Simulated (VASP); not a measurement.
# IrBr2F (P4/mmm) in VASP: a series of runs

The runs below take IrBr2F through single point, with PBE.

Everything below comes from runs of VASP 6.6.1. Logs are shortened: lines on timing, memory, paths and dates and some standing lists are left out, and cuts for length are marked.

### Step 1. The cell of the first run

Symmetry: P4/mmm, No. 123, tetragonal system. Conventional cell: a = 3.890 Å, b = 3.890 Å, c = 4.907 Å, α = 90.00°, β = 90.00°, γ = 90.00°. Ir (site symmetry 4/mmm) has 6 Br at 2.45 to 2.75 Å within 3.2 Å. Within 3.2 Å of Br (site symmetry 4/mmm) lie 2 Ir at 2.45 Å and 4 F at 2.75 Å. Br (site symmetry 4/mmm) has 2 F at 2.45 Å and 4 Ir at 2.75 Å within 3.2 Å. Within 3.2 Å of F (site symmetry 4/mmm) lie 6 Br at 2.45 to 2.75 Å.

The cell was generated, and may not be a known phase.

### Step 2. Single point, PBE, collinear spin

INCAR

```
ALGO = Normal
EDIFF = 1E-6
ENCUT = 600
GGA = PE
GGA_COMPAT = F
ISIF = 2
ISMEAR = 0
ISPIN = 2
LASPH = T
LCHARG = T
LELF = T
LMAXMIX = 4
LORBIT = 11
LREAL = F
LVHAR = T
LWAVE = F
MAGMOM = 1 0 0 0
NBANDS = 27
NELM = 200
PREC = Accurate
SIGMA = 0.15
```

KPOINTS

```
k-points
0
Gamma
  4 4 3
```

POSCAR

```
IrBr2F
1.0
    3.8904211207      0.0000000000      0.0000000000
    0.0000000000      3.8904211207      0.0000000000
    0.0000000000      0.0000000000      4.9073736136
Ir Br F
1 2 1
Direct
    0.0000000000      0.0000000000      0.5000000000
    0.0000000000      0.0000000000      0.0000000000
    0.5000000000      0.5000000000      0.5000000000
    0.5000000000      0.5000000000      0.0000000000
```

Potentials or basis: VASP PAW PBE potentials, release 64 (Ir, Br, F).

Command:

```sh
$ cat potpaw_PBE.64/Ir/POTCAR potpaw_PBE.64/Br/POTCAR potpaw_PBE.64/F/POTCAR > POTCAR
$ mpirun -np 1 vasp_std > vasp.out
```

OUTCAR:

```text
EDIFF = 1E-6
   ENCUT = 600
   GGA = PE
   ISIF = 2
   ISMEAR = 0
   ISPIN = 2
   LASPH = T
   LORBIT = 11
   LREAL = F
   NELM = 200
   PREC = Accurate

 ion  position               nearest neighbor table
   1  0.000  0.000  0.500-   2 2.45   2 2.45   3 2.75   3 2.75   3 2.75   3 2.75
   2  0.000  0.000  0.000-   1 2.45   1 2.45
   3  0.500  0.500  0.500-   1 2.75   1 2.75   1 2.75   1 2.75
   4  0.500  0.500  0.000-

  LATTYP: Found a simple tetragonal cell.
 ALAT       =     3.8904211207
 C/A-ratio  =     1.2613990777

  Lattice vectors:

 A1 = (   3.8904211207,   0.0000000000,   0.0000000000)
 A2 = (   0.0000000000,   3.8904211207,   0.0000000000)
 A3 = (   0.0000000000,   0.0000000000,   4.9073736136)

Analysis of symmetry for initial positions (statically):
=====================================================================
 Subroutine PRICEL returns:
 Original cell was already a primitive cell.

 Routine SETGRP: Setting up the symmetry group for a
 simple tetragonal supercell.

 Subroutine GETGRP returns: Found 16 space group operations
 (whereof 16 operations were pure point group operations)
 out of a pool of 16 trial point group operations.

The static configuration has the point symmetry D_4h.

Analysis of symmetry for dynamics (positions and initial velocities):
=====================================================================
 Subroutine PRICEL returns:
 Original cell was already a primitive cell.

 Routine SETGRP: Setting up the symmetry group for a
 simple tetragonal supercell.

 Subroutine GETGRP returns: Found 16 space group operations
 (whereof 16 operations were pure point group operations)
 out of a pool of 16 trial point group operations.

The dynamic configuration has the point symmetry D_4h.

Analysis of structural, dynamic, and magnetic symmetry:
=====================================================================
 Subroutine PRICEL returns:
 Original cell was already a primitive cell.

 Routine SETGRP: Setting up the symmetry group for a
 simple tetragonal supercell.

 Subroutine GETGRP returns: Found 16 space group operations
 (whereof 16 operations were pure point group operations)
 out of a pool of 16 trial point group operations.

The overall configuration has the point symmetry D_4h.

 Subroutine INISYM returns: Found 16 space group operations
 (whereof 16 operations are pure point group operations),
 and found     1 'primitive' translations

----------------------------------------------------------------------------------------
[... 112 lines left out ...]
   IVDW    =     0    specifies the selected vdW correction
   LEPSILON=     F    determine dielectric tensor
   LRPA    =     F    only Hartree local field effects (RPA)
 spin polarized calculation
 Gauss-broadening in eV      SIGMA  =   0.15
  energy-cutoff  :      600.00
  volume of cell :       74.27
 maximum number of plane-waves:      2494
 NGX is ok and might be reduce to    32
   NGX = 15   NGY = 15   NGZ = 19

 number of electron      29.9999991 magnetization       0.0047984

 Free energy of the ion-electron system (eV)
  ---------------------------------------------------
  ext. energy  EPLUGINS =         0.00000000
  ---------------------------------------------------
  free energy    TOTEN  =       -12.65081094 eV

  energy without entropy =      -12.59871304  energy(sigma->0) =      -12.62476199

 E-fermi :   3.8058     XC(G=0): -10.4365

 val. band max:        3.7955188793   @ k =   0.5000   0.2500   0.3333
 cond. band min:       3.9125572085   @ k =   0.2500   0.0000   0.0000
 fundamental gap:      0.1170383291
 Fermi energy:         3.8057686221

 spin component 1

 k-point     1 :       0.0000    0.0000    0.0000
  band No.  band energies     occupation
      1     -17.6442      1.00000
      2     -12.4636      1.00000
      3     -11.6347      1.00000
      4      -2.3356      1.00000
      5      -0.6542      1.00000
      6      -0.6542      1.00000
[... 349 lines left out ...]
     26      18.2373      0.00000
     27      18.3486      0.00000
 Fermi energy:         3.8057686221

 spin component 2

 k-point     1 :       0.0000    0.0000    0.0000
  band No.  band energies     occupation
      1     -17.6439      1.00000
      2     -12.4633      1.00000
      3     -11.6336      1.00000
      4      -2.3354      1.00000
      5      -0.6537      1.00000
      6      -0.6537      1.00000
[... 349 lines left out ...]
     26      18.2376      0.00000
     27      18.3485      0.00000

------------------------ aborting loop because EDIFF is reached ----------------------------------------

  FORCE on cell =-STRESS in cart. coord.  units (eV):
  Direction    XX          YY          ZZ          XY          YZ          ZX
  --------------------------------------------------------------------------------------
  -------------------------------------------------------------------------------------
  Total       -0.3172853     -0.3172853      0.3317245      0.0000000      0.0000000      0.0000000
  in kB       -6.8441292     -6.8441292      7.1555944      0.0000000      0.0000000      0.0000000
  external PRESSURE =      -2.1775547 kB  Pullay stress =       0.0000000 kB

 VOLUME and BASIS-vectors are now :
 -----------------------------------------------------------------------------
  energy-cutoff  :      600.00
  volume of cell :       74.27
      direct lattice vectors                 reciprocal lattice vectors
     3.890421121  0.000000000  0.000000000     0.257041582  0.000000000  0.000000000
     0.000000000  3.890421121  0.000000000     0.000000000  0.257041582  0.000000000
     0.000000000  0.000000000  4.907373614     0.000000000  0.000000000  0.203774988

 POSITION                                       TOTAL-FORCE (eV/Angst)
 -----------------------------------------------------------------------------------
      0.00000      0.00000      2.45369         0.000000      0.000000      0.000000
      0.00000      0.00000      0.00000         0.000000      0.000000      0.000000
      1.94521      1.94521      2.45369         0.000000      0.000000      0.000000
      1.94521      1.94521      0.00000         0.000000      0.000000      0.000000
 -----------------------------------------------------------------------------------
    total drift:                                0.000000     -0.000000     -0.000000

  FREE ENERGIE OF THE ION-ELECTRON SYSTEM (eV)
  ---------------------------------------------------
  free  energy   TOTEN  =       -12.6508109438 eV

  energy  without entropy=      -12.5987130356  energy(sigma->0) =      -12.62476199

 total charge

# of ion       s       p       d       tot
------------------------------------------
    1        0.494   0.341   7.103   7.939
    2        1.634   3.063   0.078   4.775
    3        1.644   2.964   0.074   4.682
    4        1.755   4.224   0.000   5.979
--------------------------------------------------
tot          5.527  10.592   7.255  23.375

 magnetization (x)

# of ion       s       p       d       tot
------------------------------------------
    1        0.000   0.000   0.003   0.003
    2        0.000   0.001   0.000   0.001
    3        0.000   0.000   0.000   0.000
    4        0.000   0.000   0.000   0.000
--------------------------------------------------
tot          0.000   0.001   0.003   0.004
```

OSZICAR:

```text
N       E                     dE             d eps       ncg     rms          rms(c)
DAV:   1     0.232392613637E+03    0.23239E+03   -0.14480E+04  1296   0.112E+03
DAV:   2     0.261202761826E+01   -0.22978E+03   -0.20394E+03  1332   0.259E+02
DAV:   3    -0.150351298555E+02   -0.17647E+02   -0.17039E+02  1653   0.780E+01
[... 16 lines left out ...]
DAV:  20    -0.126507461157E+02   -0.74857E-04   -0.30487E-04  1586   0.820E-02    0.282E-02
DAV:  21    -0.126507803070E+02   -0.34191E-04   -0.13511E-04  1664   0.574E-02    0.231E-02
DAV:  22    -0.126508010301E+02   -0.20723E-04   -0.15827E-04  1586   0.553E-02    0.201E-02
DAV:  23    -0.126508091011E+02   -0.80710E-05   -0.13450E-04  1645   0.469E-02    0.127E-02
DAV:  24    -0.126508101701E+02   -0.10690E-05   -0.43700E-06  1438   0.112E-02    0.445E-03
DAV:  25    -0.126508109438E+02   -0.77371E-06   -0.78653E-06  1563   0.136E-02
   1 F= -.12650811E+02 E0= -.12624762E+02  d E =-.520979E-01  mag=     0.0020
```

It took 92 s on 1 thread of Intel Xeon 8481C, shared host; peak memory 0.25 GiB.

Results:

```
Free energy                                           : -12.6508 eV
Pressure                                              : -0.2 GPa
Band gap on the k mesh                                : zero (filled and empty bands overlap)
Net moment                                            : 0.00 μB per cell
Valence electrons inside the program's atomic spheres : Ir 7.94; Br 4.78, 4.68; F 5.98
```

Levels at points of the mesh, in eV from the Fermi level:
Spin up:
```tsv
k point	band 11	band 12	band 13	band 14	band 15	band 16	band 17	band 18	band 19	band 20
(0.00, 0.00, 0.00)	-1.82	-1.70	-1.70	-1.32	-0.76	-0.76	0.25	0.57	7.56	8.59
(0.50, 0.00, 0.00)	-2.13	-1.81	-1.61	-1.06	-0.49	0.76	1.76	5.13	5.26	7.80
(0.50, 0.50, 0.00)	-2.15	-1.36	-0.86	-0.75	-0.55	-0.55	0.35	0.75	8.50	8.50
```
Spin down:
```
           k point  band 11  band 12  band 13  band 14  band 15  band 16  band 17  band 18  band 19  band 20
(0.00, 0.00, 0.00)    -1.82    -1.69    -1.69    -1.32    -0.76    -0.76     0.25     0.57     7.57     8.59
(0.50, 0.00, 0.00)    -2.13    -1.81    -1.61    -1.06    -0.49     0.77     1.76     5.13     5.26     7.80
(0.50, 0.50, 0.00)    -2.15    -1.35    -0.86    -0.75    -0.55    -0.55     0.35     0.75     8.50     8.50
```

Caveat: the k points lie up to 0.43 Å⁻¹ apart, too coarse for converged energies and pressures of a metal; spin-orbit coupling is left out, which moves the levels of the heavy elements.

### Step 3. Single point, PBE, collinear spin

This run uses another cell than the first one, of 17.21 Å³/atom.

INCAR

```
SYSTEM = IrBr2F
ALGO = Normal
EDIFF = 1E-6
ENCUT = 600
GGA = PE
GGA_COMPAT = .FALSE.
ISIF = 2
ISMEAR = 0
ISPIN = 2
LASPH = .TRUE.
LCHARG = .FALSE.
LMAXMIX = 4
LORBIT = 11
LREAL = .FALSE.
LWAVE = .FALSE.
MAGMOM = 1 0 0 0
NBANDS = 27
NELM = 200
PREC = Accurate
SIGMA = 0.15
```

KPOINTS

```
k-points
0
G
  4 4 2
  0 0 0
```

POSCAR

```
IrBr2F
1.0
    3.2036555703      0.0000000000      0.0000000000
    0.0000000000      3.2036555703      0.0000000000
    0.0000000000      0.0000000000      6.7084973526
Ir Br F
1 2 1
Direct
    0.0000000000      0.0000000000      0.5000000000
    0.5000000000      0.5000000000      0.2665994959
    0.5000000000      0.5000000000      0.7334005041
    0.0000000000      0.0000000000      0.0000000000
```

Potentials or basis: VASP PAW PBE potentials, release 64 (Ir, Br, F).

Command:

```sh
$ cat potpaw_PBE.64/Ir/POTCAR potpaw_PBE.64/Br/POTCAR potpaw_PBE.64/F/POTCAR > POTCAR
$ mpirun -np 1 vasp_std > vasp.out
```

Run time: 72 s. Hardware: 1 thread of Intel Xeon 8481C, shared host; peak memory 0.25 GiB.

Results (log left out):

| Quantity | Value |
| --- | --- |
| Free energy | -12.4164 eV |
| Pressure | -0.3 GPa |
| Largest force | 0.063 eV/Å |
| Band gap on the k mesh | zero (filled and empty bands overlap) |
| Net moment | 0.00 μB per cell |
| Valence electrons inside the program's atomic spheres | Ir 7.82; Br 4.71; F 6.00 |

Forces in eV/Å, atoms in the order of the input:
```
Ir   0.000  0.000  0.000
Br   0.000  0.000 -0.063
Br   0.000  0.000  0.063
F    0.000  0.000  0.000
```

Stress tensor (GPa, compression positive):
```
-0.37  0.00  0.00
 0.00 -0.37  0.00
 0.00  0.00 -0.12
```

Levels at points of the mesh, in eV from the Fermi level:
Spin up:
```csv
k point,band 11,band 12,band 13,band 14,band 15,band 16,band 17,band 18,band 19,band 20
"(0.00, 0.00, 0.00)",-1.93,-1.42,-0.98,-0.97,-0.97,0.87,0.87,2.27,6.79,7.48
"(0.50, 0.00, 0.00)",-1.49,-1.36,-1.29,-1.29,-0.37,0.33,0.68,3.28,6.22,8.09
"(0.50, 0.50, 0.00)",-1.90,-1.90,-1.44,-0.20,0.34,0.34,0.63,2.03,5.29,5.29
"(0.00, 0.00, 0.50)",-1.90,-1.56,-1.42,-1.38,-1.38,1.01,1.01,3.11,6.10,7.21
"(0.50, 0.00, 0.50)",-1.85,-1.44,-1.24,-1.22,-0.33,0.56,0.76,3.77,6.18,8.43
"(0.50, 0.50, 0.50)",-2.26,-2.26,-0.98,-0.20,0.77,0.77,1.08,2.22,4.51,5.11
```
Spin down:
| k point | band 11 | band 12 | band 13 | band 14 | band 15 | band 16 | band 17 | band 18 | band 19 | band 20 |
| --- | --- | --- | --- | --- | --- | --- | --- | --- | --- | --- |
| (0.00, 0.00, 0.00) | -1.93 | -1.42 | -0.98 | -0.97 | -0.97 | 0.87 | 0.87 | 2.27 | 6.79 | 7.49 |
| (0.50, 0.00, 0.00) | -1.49 | -1.36 | -1.29 | -1.29 | -0.37 | 0.33 | 0.68 | 3.28 | 6.22 | 8.09 |
| (0.50, 0.50, 0.00) | -1.90 | -1.90 | -1.44 | -0.20 | 0.34 | 0.34 | 0.63 | 2.03 | 5.29 | 5.29 |
| (0.00, 0.00, 0.50) | -1.90 | -1.56 | -1.42 | -1.38 | -1.38 | 1.01 | 1.01 | 3.11 | 6.10 | 7.21 |
| (0.50, 0.00, 0.50) | -1.85 | -1.44 | -1.24 | -1.22 | -0.33 | 0.56 | 0.76 | 3.77 | 6.18 | 8.43 |
| (0.50, 0.50, 0.50) | -2.26 | -2.26 | -0.98 | -0.20 | 0.77 | 0.77 | 1.08 | 2.22 | 4.51 | 5.11 |

Caveat: the k points lie up to 0.49 Å⁻¹ apart, too coarse for converged energies and pressures of a metal; spin-orbit coupling is left out, which moves the levels of the heavy elements.

The gap in the log of VASP goes by the Fermi energy; the results here count the filled bands.